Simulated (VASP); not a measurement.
Crystal: SnSe2.

```
Sn Se
1.0
     1.91229    1.10406    6.33509
    -1.91229    1.10406    6.33509
     0.00000   -2.20812    6.33509
Sn Se
1 2
Direct
  0.00000 0.00000 0.00000
  0.25056 0.25056 0.25056
  0.74944 0.74944 0.74944
```

Base run:

| Property | Result |
| --- | --- |
| Program | VASP 6.6.1 |
| Functional | LDA |
| Potentials or basis | VASP PAW LDA potentials, release 64 (Sn_d, Se) |
| Cutoff | 500 eV |
| k mesh | 6 × 6 × 6 |
| Occupations | gaussian, width 0.01 eV |
| Spin | no spin polarisation |

Its results: band gap on the k mesh 0.15 eV (least direct gap 0.39 eV); pressure -1.3 GPa; largest force 0.050 eV/Å.

Q: The run is repeated on the same cell with these changes: k mesh from 6 × 6 × 6 to 4 × 4 × 4. What comes out?

A: Band gap on the k mesh 0.25 eV (least direct gap 0.38 eV); pressure -1.0 GPa; largest force 0.093 eV/Å.

Caveats: some runs use coarse meshes; semilocal functionals underestimate gaps, and a narrow one can read as zero; spin-orbit coupling is left out, which moves the levels of the heavy elements.

A k mesh can miss the band edges.

Timing: of two timed runs behind this (LDA single point; inputs of 3 atoms), the shorter took 74 s of wall time and the longer 99 s, on one MPI rank of Intel Xeon (Emerald Rapids) or Intel Xeon 8481C. Launch command: `mpirun -np 1 vasp_std > vasp.out`. The hosts were shared with other jobs.
